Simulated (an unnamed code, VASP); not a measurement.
# AlBSb2: VASP beside the unnamed code

```
B Sb Al
1.0
     4.10652    0.00000    0.00000
     0.00000    4.10652    0.00000
     0.00000    0.00000    6.03105
B Sb Al
1 2 1
Direct
  0.00000 0.00000 0.00000
  0.00000 0.50000 0.21348
  0.50000 0.00000 0.78652
  0.50000 0.50000 0.50000
```

Alike in both runs: task single point; functional PBE; k mesh 6 × 6 × 4; occupations fermi-dirac, width 0.02 eV; no spin polarisation.

```csv
,VASP,unnamed code
version,VASP 6.6.1,unnamed code
potentials or method,"VASP PAW PBE potentials, release 64 (B, Sb, Al)","plane waves, PAW"
plane-wave cutoff (eV),520,420
valence electrons in the cell,16,36
```

|  | VASP | unnamed code | unnamed code less VASP |
| --- | --- | --- | --- |
| pressure (GPa) | -3.2 | -3.3 | -0.16 |
| rms of the force components (eV/Å) | 0.018 | 0.018 | +0.0006 |

With one functional, cell and mesh, what is left measures potentials, basis and numerics. VASP's potentials hold 16 valence electrons a cell and the unnamed code's 36, so a difference there can come from the potentials and not from the codes.

Spin-orbit coupling is off throughout.

Cost of the runs:

- unnamed code: 3.6 s of wall time on 2 threads of an Arm Neoverse V1, started by `dft run input.yaml --threads 2 --pin off --max-ram 2764MiB --backend cpu --events-out ev --progress --plain --runs-dir out`.

Each time is that of a single run on a shared host, so it is rough. A run may also have computed things that aren't shown. The unnamed code was a development build.
